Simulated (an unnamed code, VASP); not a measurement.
**One calculation of C, two programs**

INCAR

```
PREC     = Accurate       # precision mode
ENCUT    = 600            # plane-wave cutoff, eV
EDIFF    = 1E-6           # SCF threshold, eV
ISMEAR   = -1             # smearing method
SIGMA    = 0.1            # smearing width, eV
LREAL    = False          # projectors in reciprocal space
LASPH    = True           # aspherical terms in the spheres
NELM     = 60             # most SCF steps
ALGO     = Normal         # electronic algorithm
ISIF     = 3              # what is computed and relaxed
LWAVE    = False          # write WAVECAR
LCHARG   = False          # write CHGCAR
GGA      = PS             # functional
IBRION   = 2              # ionic algorithm
NSW      = 50             # ionic steps
EDIFFG   = -0.01          # ionic threshold
```

Contents of KPOINTS:

```
Automatic mesh
0
Gamma
  15 15 4
```

POSCAR

```
C
1.0
    2.4561700000      0.0000000000      0.0000000000
   -1.2280850000      2.1271060000      0.0000000000
    0.0000000000      0.0000000000      8.5238030000
C
2
Direct
    0.3333333333      0.6666666667      0.0000000000
    0.6666666667      0.3333333333      0.0000000000
```

Input for the unnamed code:

```yaml
crystal:
  lattice:
    - [2.45617, 0.0, 0.0]
    - [-1.228085, 2.127106, 0.0]
    - [0.0, 0.0, 8.523803]
  atoms:
    - { symbol: C, position: [0.3333333333333333, 0.6666666666666666, 0.0] }
    - { symbol: C, position: [0.6666666666666666, 0.3333333333333333, 0.0] }
basis:
  ecutwfc: 450.0
kpoints:
  mp_grid:
    grid: [15, 15, 4]
hamiltonian:
  xc: pbesol
  dispersion: none
scf:
  occupations:
    method: fermi_dirac
    width: 0.1
relax:
  max_steps: 30
  cell: {}
```

Alike in both runs: task relaxation of cell and atoms; functional PBEsol; k mesh 15 × 15 × 4; occupations fermi-dirac, width 0.1 eV; no spin polarisation.

```csv
,VASP,unnamed code
version,VASP 6.6.1,unnamed code
potentials or method,"VASP PAW PBE potentials, release 64 (C), cutoff 600 eV","plane waves, PAW"
valence electrons in the cell,8,8
```

|  | VASP | unnamed code | unnamed code less VASP |
| --- | --- | --- | --- |
| relaxed volume (Å³/atom) | 15.58 | 22.31 | +6.737 |
| relaxed cell length with the largest relative difference (Å) | 5.947 | 8.523 | +2.5760 |

VASP's potentials were made for PBE, not for PBEsol. One of these differences is far larger than is usual between the two programs; its cause wasn't traced.

Noted on VASP's run: the volume moved by over 15 %.
